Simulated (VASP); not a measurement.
Wanted: the native input for a VASP 6.6.1 run.

- Task: single point
- Functional: PBEsol
- Potentials or basis: VASP PAW PBE potentials, release 64 (Mg, O)
- Cutoff: 600 eV
- k mesh: 4 × 4 × 4
- Occupations: gaussian, width 0.01 eV
- Spin: no spin polarisation
- Dipole correction: no
- Further INCAR settings: ALGO = Normal; EDIFF = 1e-06; NBANDS = 11

The structure of MgO lies in POSCAR:

```
MgO
1.0
    0.0000000000      2.1021674168      2.1021674168
    2.1021674168      0.0000000000      2.1021674168
    2.1021674168      2.1021674168      0.0000000000
Mg O
1 1
Direct
    0.0000000000      0.0000000000      0.0000000000
    0.5000000000      0.5000000000      0.5000000000
```

These files were run (other wordings do the same):

INCAR

```
PREC     = Accurate       # precision mode
ENCUT    = 600            # plane-wave cutoff, eV
EDIFF    = 1E-6           # SCF threshold, eV
ISMEAR   = 0              # smearing method
SIGMA    = 0.01           # smearing width, eV
LREAL    = False          # projectors in reciprocal space
LASPH    = True           # aspherical terms in the spheres
NELM     = 120            # most SCF steps
ALGO     = Normal         # electronic algorithm
ISIF     = 2              # what is computed and relaxed
LWAVE    = False          # write WAVECAR
LCHARG   = False          # write CHGCAR
GGA      = PS             # functional
NBANDS   = 11             # bands
GGA_COMPAT= False
```

KPOINTS

```
regular mesh
0
Gamma
  4 4 4
```

Potentials or basis: VASP PAW PBE potentials, release 64 (Mg, O).

Command:

```console
$ cat potpaw_PBE.64/Mg/POTCAR potpaw_PBE.64/O/POTCAR > POTCAR
$ mpirun -np 1 vasp_std > vasp.out
```

Results of the run:

The pressure is 0.4 GPa. The band gap on the k mesh is 4.68 eV, direct.

Caveat: the k points lie up to 0.65 Å⁻¹ apart; the PAW data sets were made with another functional, which shifts forces and pressure a little.

Run time: 3.4 s on 1 thread of AMD EPYC 7R13 Processor (Zen 3), on a shared host, peak memory 0.1 GiB.
